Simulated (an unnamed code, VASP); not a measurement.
**HfO2: VASP beside the unnamed code**

Contents of POSCAR:

```
HfO2
1.0
    0.0000000000      2.5923900125      2.4027029384
    2.5923900125      0.0000000000      2.4027029384
    2.5923900125      2.5923900125      0.0000000000
Hf O
1 2
Direct
    0.0000000000      0.0000000000      0.0000000000
    0.2500000000      0.2500000000      0.2500000000
    0.7500000000      0.7500000000      0.7500000000
```

File INCAR.step1:

```
SYSTEM = HfO2
PREC     = Accurate       ! precision mode
ENCUT    = 520            ! plane-wave cutoff, eV
ISMEAR   = 0              ! smearing method
SIGMA    = 0.05           ! smearing width, eV
LREAL    = .False.        ! projectors in reciprocal space
LASPH    = .True.         ! aspherical terms in the spheres
NELM     = 80             ! most SCF steps
NBANDS   = 18             ! bands
GGA      = PE             ! functional
ALGO     = Normal         ! electronic algorithm
EDIFF    = 1E-4           ! SCF threshold, eV
LWAVE    = .True.         ! write WAVECAR
LCHARG   = .False.        ! write CHGCAR
```

The input INCAR.step2:

```
SYSTEM = HfO2
PREC     = Accurate       ! precision mode
ENCUT    = 520            ! plane-wave cutoff, eV
EDIFF    = 1E-6           ! SCF threshold, eV
ISMEAR   = 0              ! smearing method
SIGMA    = 0.05           ! smearing width, eV
LREAL    = .False.        ! projectors in reciprocal space
LASPH    = .True.         ! aspherical terms in the spheres
NELM     = 80             ! most SCF steps
ALGO     = Normal         ! electronic algorithm
ISIF     = 2              ! what is computed and relaxed
LWAVE    = .False.        ! write WAVECAR
LCHARG   = .True.         ! write CHGCAR
METAGGA  = R2SCAN         ! meta-GGA
LMIXTAU  = .True.       
LELF     = .True.         ! ELF
LVHAR    = .True.       
NBANDS   = 18             ! bands
ISTART   = 1
```

The input KPOINTS:

```
regular mesh
0
Gamma
  8 8 8
  0 0 0
```

Input for the unnamed code:

```yaml
crystal:
  lattice:
    - [0.0, 2.5923900125, 2.4027029384]
    - [2.5923900125, 0.0, 2.4027029384]
    - [2.5923900125, 2.5923900125, 0.0]
  atoms:
    - { symbol: Hf, position: [0.0, 0.0, 0.0] }
    - { symbol: O, position: [0.25, 0.25, 0.25] }
    - { symbol: O, position: [0.75, 0.75, 0.75] }
basis:
  ecutwfc: 500
kpoints:
  mp_grid: { grid: [8, 8, 8] }
hamiltonian:
  xc: r2scan
scf:
  occupations: { method: gaussian, width: 0.05 }
output:
  forces: true
  stress: true
  eigenvalues: true
```

Change from the starting cell: strain +0.025 along x and y, -0.050 along z, atoms carried along.

Alike in both runs: task single point; functional r2SCAN; k mesh 8 × 8 × 8; occupations gaussian, width 0.05 eV; no spin polarisation.

```csv
,VASP,unnamed code
version,VASP 6.6.1,unnamed code
potentials or method,"VASP PAW PBE potentials, release 64 (Hf_pv, O)","scalar-relativistic, plane waves, PAW"
plane-wave cutoff (eV),520,500
valence electrons in the cell,22,38
```

|  | VASP | unnamed code | unnamed code less VASP |
| --- | --- | --- | --- |
| gap on the k mesh at the Fermi level (eV) | 3.36 | 3.37 | +0.011 |
| least direct gap on the mesh (eV) | 3.59 | 3.59 | +0.001 |
| pressure (GPa) | -3.1 | 0.8 | +3.94 |
| traceless stress, the component that is largest in VASP (GPa) | 25.40 | 25.00 | -0.407 |

VASP's potentials were made for PBE, not for r2SCAN. One of these differences is far larger than is usual between the two programs; its cause wasn't traced. VASP's potentials hold 22 valence electrons a cell and the unnamed code's 38, so a difference there can come from the potentials and not from the codes.

Spin-orbit coupling is off throughout.

Run times:

|  | VASP | unnamed code |
| --- | --- | --- |
| wall time | not given | 3.7 s |
| run on | 1 core | 2 threads |
| processor | Intel Xeon Platinum 8488C (Sapphire Rapids) | virtual AMD Turin (Zen 5) |
| launch command | `mpirun -np 1 vasp_std > vasp.out` | `dft run input.yaml --threads 2 --pin off --max-ram 5120MiB --backend cpu --events-out ev --progress --plain --runs-dir out` |

Each run was timed once on a host shared with other jobs, which can slow it. A time includes anything else that the run computed. The unnamed code was a development build. These times show the scale of the cost.
